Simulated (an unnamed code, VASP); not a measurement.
One calculation of In2BiN, two programs

```xyz
4
Lattice="3.4250 0.0000 0.0000 0.0000 3.4250 0.0000 0.0000 0.0000 8.2244" Properties=species:S:1:pos:R:3 pbc="T T T"
N     0.0000    0.0000    0.0000
In    0.0000    1.7125    6.8875
In    1.7125    0.0000    1.3369
Bi    1.7125    1.7125    4.1122
```

Alike in both runs: task single point; functional r2SCAN; k mesh 8 × 8 × 4; occupations fermi-dirac, width 0.02 eV; no spin polarisation.

|  | VASP | unnamed code |
| --- | --- | --- |
| version | VASP 6.6.1 | unnamed code |
| potentials or method | VASP PAW PBE potentials, release 64 (N, In_d, Bi_d) | plane waves, PAW |
| plane-wave cutoff (eV) | 660 | 500 |
| valence electrons in the cell | 46 | 46 |

|  | VASP | unnamed code | unnamed code less VASP |
| --- | --- | --- | --- |
| pressure (GPa) | 0.2 | 0.0 | -0.20 |
| rms of the force components (eV/Å) | 0.015 | 0.000 | -0.0145 |

VASP's potentials were made for PBE, not for r2SCAN. The functional is the same, so the differences come from potentials, cutoffs and numerics.

Spin-orbit coupling is off throughout.

Run times:

- unnamed code: 33 s of wall time on 2 threads of an Arm Neoverse N1, started by `dft run input.yaml --threads 2 --pin off --max-ram 2211MiB --backend cpu --events-out ev --progress --plain --runs-dir out`.

Each time is that of a single run on a shared host, so it is rough. A run may also have computed things that aren't shown. The unnamed code was a development build.
